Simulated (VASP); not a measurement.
# ZnS (F-43m) in VASP: settings compared

Aim: see how the results for ZnS move with the level of theory and the settings. Levels: PBE+D3(BJ), r2SCAN+rVV10. Tasks: relaxation of cell and atoms.

Everything below comes from runs of VASP 6.6.1. Logs are shortened: lines on timing, memory, paths and dates and some standing lists are left out, and cuts for length are marked.

## Step 1: The cell of the first run

The structure is cubic, space group F-43m (No. 216). Conventional cell: a = 5.404 Å, b = 5.404 Å, c = 5.404 Å, α = 90.00°, β = 90.00°, γ = 90.00°. Zn (site symmetry -43m) has 4 S at 2.34 Å within 3.1 Å. Within 3.1 Å of S (site symmetry -43m) lie 4 Zn at 2.34 Å.

## Step 2: Relaxation of cell and atoms, PBE+D3(BJ)

INCAR reads:

```
ALGO = Normal ; EDIFF = 1E-7
EDIFFG = -0.01 ; ENCUT = 500
GGA = PE ; GGA_COMPAT = False
IBRION = 2 ; ISIF = 3
ISMEAR = 0 ; IVDW = 12
LASPH = True ; LCHARG = False
LREAL = False ; LWAVE = False
NELM = 120 ; NELMIN = 4
NSW = 80 ; PREC = Accurate
SIGMA = 0.01
```

KPOINTS reads:

```
k-points
0
Gamma
  7 7 7
```

POSCAR reads:

```
ZnS
1.0
    0.0000000000      2.7020000000      2.7020000000
    2.7020000000      0.0000000000      2.7020000000
    2.7020000000      2.7020000000      0.0000000000
Zn S
1 1
Direct
    0.2500000000      0.2500000000      0.2500000000
    0.0000000000      0.0000000000      0.0000000000
```

Potentials or basis: VASP PAW PBE potentials, release 64 (Zn, S).

Command:

```sh
$ cat potpaw_PBE.64/Zn/POTCAR potpaw_PBE.64/S/POTCAR > POTCAR
$ mpirun -np 1 vasp_std > vasp.out
```

OUTCAR:

```text
EDIFF = 1E-7
   EDIFFG = -0.01
   ENCUT = 500
   GGA = PE
   IBRION = 2
   ISIF = 3
   ISMEAR = 0
   IVDW = 12
   LASPH = True
   LREAL = False
   NELM = 120
   NELMIN = 4
   NSW = 80
   PREC = Accurate
 IVDW          = 12

 ion  position               nearest neighbor table
   1  0.250  0.250  0.250-   2 2.34   2 2.34   2 2.34   2 2.34
   2  0.000  0.000  0.000-   1 2.34   1 2.34   1 2.34   1 2.34

  LATTYP: Found a face centered cubic cell.
 ALAT       =     5.4040000000

  Lattice vectors:

 A1 = (   0.0000000000,   2.7020000000,   2.7020000000)
 A2 = (   2.7020000000,   0.0000000000,   2.7020000000)
 A3 = (   2.7020000000,   2.7020000000,   0.0000000000)

Analysis of symmetry for initial positions (statically):
=====================================================================
 Subroutine PRICEL returns:
 Original cell was already a primitive cell.

 Routine SETGRP: Setting up the symmetry group for a
 face centered cubic supercell.

 Subroutine GETGRP returns: Found 24 space group operations
 (whereof 24 operations were pure point group operations)
 out of a pool of 48 trial point group operations.

The static configuration has the point symmetry T_d .

Analysis of symmetry for dynamics (positions and initial velocities):
=====================================================================
 Subroutine PRICEL returns:
 Original cell was already a primitive cell.

 Routine SETGRP: Setting up the symmetry group for a
 face centered cubic supercell.

 Subroutine GETGRP returns: Found 24 space group operations
 (whereof 24 operations were pure point group operations)
 out of a pool of 48 trial point group operations.

The dynamic configuration has the point symmetry T_d .

 Subroutine INISYM returns: Found 24 space group operations
 (whereof 24 operations are pure point group operations),
 and found     1 'primitive' translations

----------------------------------------------------------------------------------------

                                     Primitive cell

  volume of cell :      39.4535

  direct lattice vectors                    reciprocal lattice vectors
     0.000000000  2.702000000  2.702000000    -0.185048113  0.185048113  0.185048113
     2.702000000  0.000000000  2.702000000     0.185048113 -0.185048113  0.185048113
     2.702000000  2.702000000  0.000000000     0.185048113  0.185048113 -0.185048113

  length of vectors
     3.821205046  3.821205046  3.821205046     0.320512733  0.320512733  0.320512733

  position of ions in fractional coordinates (direct lattice)
     0.250000000  0.250000000  0.250000000
     0.000000000  0.000000000  0.000000000

  ion indices of the primitive-cell ions
   primitive index   ion index
                 1           1
                 2           2

----------------------------------------------------------------------------------------

 KPOINTS: k-points

Automatic generation of k-mesh.
 Grid dimensions read from file:
 generate k-points for:    7    7    7

 Generating k-lattice:

  Cartesian coordinates                     Fractional coordinates (reciprocal lattice)
    -0.026435445  0.026435445  0.026435445     0.142857143  0.000000000  0.000000000
     0.026435445 -0.026435445  0.026435445     0.000000000  0.142857143  0.000000000
     0.026435445  0.026435445 -0.026435445     0.000000000  0.000000000  0.142857143

  Length of vectors
     0.045787533  0.045787533  0.045787533

  Shift w.r.t. Gamma in fractional coordinates (k-lattice)
     0.000000000  0.000000000  0.000000000

 Subroutine IBZKPT returns following result:
 ===========================================

 Found     20 irreducible k-points:

 Following reciprocal coordinates:
            Coordinates               Weight
  0.000000  0.000000  0.000000      1.000000
  0.142857  0.000000  0.000000      8.000000
  0.285714  0.000000  0.000000      8.000000
  0.428571  0.000000  0.000000      8.000000
  0.142857  0.142857  0.000000      6.000000
  0.285714  0.142857  0.000000     24.000000
[... 12 lines left out ...]
 -0.428571  0.428571  0.142857     24.000000
 -0.285714  0.428571  0.142857     24.000000
   k-points           NKPTS =     20   k-points in BZ     NKDIM =     20   number of bands    NBANDS=     13
   number of dos      NEDOS =    301   number of ions     NIONS =      2
   total plane-waves  NPLWV =  21952
   dimension x,y,z NGX =    28 NGY =   28 NGZ =   28
   dimension x,y,z NGXF=    56 NGYF=   56 NGZF=   56
   ions per type =               1   1
   NGX,Y,Z   is equivalent  to a cutoff of  12.18, 12.18, 12.18 a.u.
   NGXF,Y,Z  is equivalent  to a cutoff of  24.36, 24.36, 24.36 a.u.
 SYSTEM =  unknown system
   PREC   = accura    normal or accurate (medium, high low for compatibility)
   ISTART =      0    job   : 0-new  1-cont  2-samecut
   ICHARG =      2    charge: 1-file 2-atom 10-const
   ISPIN  =      1    spin polarized calculation?
   LNONCOLLINEAR =      F non collinear calculations
   LSORBIT =      F    spin-orbit coupling
   LASPH  =      T    aspherical Exc in radial PAW
   ENCUT  =  500.0 eV  36.75 Ry    6.06 a.u.   6.97  6.97  6.97*2*pi/ulx,y,z
   NELM   =    120;   NELMIN=  4; NELMDL= -5     # of ELM steps
   EDIFF  = 0.1E-06   stopping-criterion for ELM
   LREAL  =      F    real-space projection
   EDIFFG = -.1E-01   stopping-criterion for IOM
   NSW    =     80    number of steps for IOM
   IBRION =      2    ionic relax: 0-MD 1-quasi-New 2-CG
   NFREE  =      1    steps in history (QN), initial steepest desc. (CG)
   ISIF   =      3    stress and relaxation
   ISYM   =      2    0-nonsym 1-usesym 2-fastsym
   POTIM  = 0.5000    time-step for ionic-motion
   TEBEG  =    0.0;   TEEND  =   0.0 temperature during run
   PSTRESS=    0.0 pullay stress
   NELECT =      18.0000    total number of electrons
   NUPDOWN=      -1.0000    fix difference up-down
   EMIN   =  10.00;   EMAX   =-10.00  energy-range for DOS
   EFERMI =   0.00;   METHOD = LEGACY
   ISMEAR =     0;   SIGMA  =   0.01  broadening in eV -4-tet -1-fermi 0-gaus
   EFERMI_NEDOS =   21; number of points for ismear=-14 and -15
   IALGO  =     38    algorithm
   IMIX   =      4    mixing-type and parameters
     AMIX     =   0.40;   BMIX     =  1.00
     AMIX_MAG =   1.60;   BMIX_MAG =  1.00
  volume/ion in A,a.u.               =      19.73       133.12
  Fermi-wavevector in a.u.,A,eV,Ry     =   1.260290  2.381602 21.610537  1.588330
  Thomas-Fermi vector in A             =   2.393807
   LORBIT       =      0    0 simple, 1 ext, 2 COOP (PROOUT), +10 PAW based schemes
   GGA     = PE    functional components
   LHFCALC =     F    Hartree Fock is set to
   AEXX    =    0.0000 exact exchange contribution
   IVDW    =    12    specifies the selected vdW correction
   LEPSILON=     F    determine dielectric tensor
   LRPA    =     F    only Hartree local field effects (RPA)
 conjugate gradient relaxation of ions
 non-spin polarized calculation
 Gauss-broadening in eV      SIGMA  =   0.01
  energy-cutoff  :      500.00
  volume of cell :       39.45
 maximum number of plane-waves:      1011
   NGX = 13   NGY = 13   NGZ = 13

--------------------------------------- Ionic step        1  -------------------------------------------

 number of electron      18.0000000 magnetization

 Free energy of the ion-electron system (eV)
  ---------------------------------------------------
  ext. energy  EPLUGINS =         0.00000000
  ---------------------------------------------------
  free energy    TOTEN  =        -6.84620022 eV

  energy without entropy =       -6.84620022  energy(sigma->0) =       -6.84620022

------------------------ aborting loop because EDIFF is reached ----------------------------------------

 Edisp (eV)   -0.61638

 E8    (eV) :    -0.2424

  FORCE on cell =-STRESS in cart. coord.  units (eV):
  Direction    XX          YY          ZZ          XY          YZ          ZX
  --------------------------------------------------------------------------------------
  -------------------------------------------------------------------------------------
  Total      -0.24855    -0.24855    -0.24855    -0.00000     0.00000     0.00000
  in kB     -10.09343   -10.09343   -10.09343    -0.00000     0.00000     0.00000
  external pressure =      -10.09 kB  Pullay stress =        0.00 kB

 VOLUME and BASIS-vectors are now :
 -----------------------------------------------------------------------------
  energy-cutoff  :      500.00
  volume of cell :       39.45
      direct lattice vectors                 reciprocal lattice vectors
     0.000000000  2.702000000  2.702000000    -0.185048113  0.185048113  0.185048113
     2.702000000  0.000000000  2.702000000     0.185048113 -0.185048113  0.185048113
     2.702000000  2.702000000  0.000000000     0.185048113  0.185048113 -0.185048113
[... 41 lines left out ...]
 POSITION                                       TOTAL-FORCE (eV/Angst)
 -----------------------------------------------------------------------------------
      1.34290      1.34290      1.34290        -0.000000      0.000000      0.000000
      0.00000      0.00000      0.00000         0.000000     -0.000000     -0.000000
 -----------------------------------------------------------------------------------
    total drift:                               -0.000001     -0.000001     -0.000001

  FREE ENERGIE OF THE ION-ELECTRON SYSTEM (eV)
  ---------------------------------------------------
  free  energy   TOTEN  =        -7.4641186965 eV

  energy  without entropy=       -7.4641186965  energy(sigma->0) =       -7.46411870

--------------------------------------- Ionic step        3  -------------------------------------------

 number of electron      18.0000009 magnetization

 Free energy of the ion-electron system (eV)
  ---------------------------------------------------
  ext. energy  EPLUGINS =         0.00000000
  ---------------------------------------------------
  free energy    TOTEN  =        -6.83856039 eV

  energy without entropy =       -6.83856039  energy(sigma->0) =       -6.83856039

 E-fermi :   2.3331     XC(G=0):  -9.6942

 val. band max:        2.2360693670   @ k =   0.0000   0.0000   0.0000
 cond. band min:       4.4106193171   @ k =   0.0000   0.0000   0.0000
 fundamental gap:      2.1745499501
 Fermi energy:         2.3330797312

 k-point     1 :       0.0000    0.0000    0.0000
  band No.  band energies     occupation
      1     -11.0006      2.00000
      2      -4.1587      2.00000
      3      -4.1587      2.00000
      4      -4.1587      2.00000
      5      -3.6441      2.00000
      6      -3.6441      2.00000
      7       2.2361      2.00000
      8       2.2361      2.00000
      9       2.2361      2.00000
     10       4.4106      0.00000
     11       8.6224      0.00000
     12       8.6224      0.00000
     13       8.6224      0.00000

 k-point     2 :       0.1429    0.0000    0.0000
  band No.  band energies     occupation
      1     -10.8460      2.00000
      2      -4.1571      2.00000
      3      -4.1310      2.00000
      4      -4.1310      2.00000
      5      -3.6460      2.00000
      6      -3.6460      2.00000
      7       0.8688      2.00000
      8       2.0437      2.00000
      9       2.0437      2.00000
     10       5.3623      0.00000
     11       8.5615      0.00000
[... 314 lines left out ...]
 POSITION                                       TOTAL-FORCE (eV/Angst)
 -----------------------------------------------------------------------------------
      1.34486      1.34486      1.34486        -0.000000     -0.000000     -0.000000
      0.00000      0.00000      0.00000         0.000000      0.000000      0.000000
 -----------------------------------------------------------------------------------
    total drift:                               -0.000001     -0.000001     -0.000001

  FREE ENERGIE OF THE ION-ELECTRON SYSTEM (eV)
  ---------------------------------------------------
  free  energy   TOTEN  =        -7.4642980727 eV

  energy  without entropy=       -7.4642980727  energy(sigma->0) =       -7.46429807

 reached required accuracy - stopping structural energy minimisation
```

Run time: 16 s. Hardware: 1 thread of Intel Xeon 8481C, shared host; peak memory 0.16 GiB.

What came out:

```yaml
Free_energy: -7.4643 eV
Relaxed_volume: 19.46 Å³/atom
Relaxed_cell: a = 3.804 Å, b = 3.804 Å, c = 3.804 Å, α = 60.00°, β = 60.00°, γ = 60.00°
Space_group_after_relaxing_to_0.1_Å: F-43m (No. 216)
Energy_gained_by_relaxing: 0.9 meV/atom
Ionic_steps: 3
Pressure_after_relaxing: 0.0 GPa
Band_gap_on_the_k_mesh: 2.17 eV
Dispersion_energy_per_atom: -0.313 eV
```

Step by step:
```
step  energy change (eV)  largest force (eV/Å)  pressure (GPa)  volume (Å³)
   1              0.0000                0.0000           -1.01        39.45
   2             -0.0015                0.0000            0.35        38.75
   3             -0.0017                0.0000            0.01        38.92
```

Final structure:
```
CELL_PARAMETERS angstrom
0.00000 2.68971 2.68971
2.68971 0.00000 2.68971
2.68971 2.68971 0.00000
ATOMIC_POSITIONS crystal
Zn 0.25000 0.25000 0.25000
S 0.00000 0.00000 0.00000
```

Levels at points of the mesh, in eV from the valence-band top:
```tsv
k point	band 7	band 8	band 9	band 10	band 11	band 12
(0.00, 0.00, 0.00)	0.00	0.00	0.00	2.17	6.39	6.39
```

## Step 3: Relaxation of cell and atoms, r2SCAN+rVV10

POSCAR is that of step 2.

INCAR.step1 reads:

```
SYSTEM = ZnS
  ALGO = Normal
  EDIFF = 1E-5
  EDIFFG = -0.005
  ENCUT = 550
  GGA = PE
  GGA_COMPAT = .False.
  IBRION = 2
  ISIF = 3
  ISMEAR = 0
  LASPH = .True.
  LCHARG = .False.
  LREAL = .False.
  LWAVE = .True.
  NELM = 120
  NELMIN = 4
  NSW = 100
  PREC = Accurate
  SIGMA = 0.01
```

INCAR.step2 reads:

```
SYSTEM = ZnS
  ALGO = Normal
  BPARAM = 11.95
  CPARAM = 0.0093
  EDIFF = 1E-7
  EDIFFG = -0.01
  ENCUT = 550
  GGA_COMPAT = .False.
  IBRION = 2
  ISIF = 3
  ISMEAR = 0
  ISTART = 1
  IVDW_NL = 2
  LASPH = .True.
  LCHARG = .False.
  LMIXTAU = .True.
  LREAL = .False.
  LUSE_VDW = .True.
  LWAVE = .False.
  METAGGA = R2SCAN
  NELM = 120
  NELMIN = 4
  NSW = 80
  PREC = Accurate
  SIGMA = 0.01
```

KPOINTS reads:

```
k-points
0
Gamma
  7 7 7
  0 0 0
```

Potentials or basis: VASP PAW PBE potentials, release 64 (Zn, S).

Command:

```sh
$ cat potpaw_PBE.64/Zn/POTCAR potpaw_PBE.64/S/POTCAR > POTCAR
$ cp INCAR.step1 INCAR
$ mpirun -np 1 vasp_std > vasp.out
$ cp INCAR.step2 INCAR
$ mpirun -np 1 vasp_std > vasp.out
```

Run time: 7 min. Hardware: 1 thread of Intel Xeon 8481C, shared host; peak memory 0.29 GiB.

Results (log left out):

| Quantity | Value |
| --- | --- |
| Free energy | -18.3596 eV |
| Relaxed volume | 19.36 Å³/atom |
| Relaxed cell | a = 3.798 Å, b = 3.798 Å, c = 3.798 Å, α = 60.00°, β = 60.00°, γ = 60.00° |
| Space group after relaxing (to 0.1 Å) | F-43m (No. 216) |
| Energy gained by relaxing | 1.9 meV/atom |
| Ionic steps | 4 |
| Pressure after relaxing | 0.0 GPa |
| Band gap on the k mesh | 2.71 eV |

The path:
```
step  energy change (eV)  largest force (eV/Å)  pressure (GPa)  volume (Å³)
   1              0.0000                0.0000           -1.44        39.45
   2             -0.0034                0.0000            0.58        38.45
   3             -0.0037                0.0000            0.09        38.68
   4             -0.0037                0.0000            0.00        38.72
```

Final structure:
```
Zn S
1.0
     0.00000    2.68525    2.68525
     2.68525    0.00000    2.68525
     2.68525    2.68525    0.00000
Zn S
1 1
Direct
  0.25000 0.25000 0.25000
  0.00000 0.00000 0.00000
```

Levels at points of the mesh, in eV from the valence-band top:
| k point | band 7 | band 8 | band 9 | band 10 | band 11 | band 12 |
| --- | --- | --- | --- | --- | --- | --- |
| (0.00, 0.00, 0.00) | 0.00 | 0.00 | 0.00 | 2.71 | 6.87 | 6.87 |

Caveat: the PAW data sets were made with another functional, which shifts forces and pressure a little.
